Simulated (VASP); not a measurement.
Input of a VASP 6.6.1 run:

INCAR

```
PREC = Accurate
ENCUT = 600
EDIFF = 1E-6
ISMEAR = 0
SIGMA = 0.15
LREAL = F
LASPH = T
NELM = 120
ALGO = Normal
ISIF = 2
LWAVE = F
LCHARG = F
GGA = PE
NBANDS = 36
GGA_COMPAT = F
```

The input KPOINTS:

```
regular mesh
0
Gamma
  3 3 2
```

POSCAR

```
Zr3AlN3
1.0
    6.3108095671      0.0000000000      0.0000000000
   -3.1554047836      5.4653214036      0.0000000000
    0.0000000000      0.0000000000      4.1459387690
Zr Al N
3 1 3
Direct
    0.5000000000      0.0000000000      0.5000000000
    0.0000000000      0.5000000000      0.5000000000
    0.5000000000      0.5000000000      0.5000000000
    0.0000000000      0.0000000000      0.5000000000
    0.5000000000      0.0000000000      0.0000000000
    0.0000000000      0.5000000000      0.0000000000
    0.5000000000      0.5000000000      0.0000000000
```

Potentials or basis: VASP PAW PBE potentials, release 64 (Zr_sv, Al, N).

The run is started by

```sh
$ cat potpaw_PBE.64/Zr_sv/POTCAR potpaw_PBE.64/Al/POTCAR potpaw_PBE.64/N/POTCAR > POTCAR
$ mpirun -np 1 vasp_std > vasp.out
```

Problem. Estimate the pressure.

Solution. 0.5 GPa.

Problem. What does it give for the band gap on the k mesh?

Solution. Zero (bands 27 and 28 overlap by 1.04 eV).

Stress tensor (GPa, compression positive):
```
0.44 0.00 0.00
0.00 0.44 0.00
0.00 0.00 0.63
```

Caveat: the k points lie up to 0.76 Å⁻¹ apart, too coarse for converged energies and pressures of a metal.

The PBE single point behind this (7 atoms in its input) took 62 s of wall time on one MPI rank of Intel Xeon (Emerald Rapids). The host was shared with other jobs, which can slow a run.
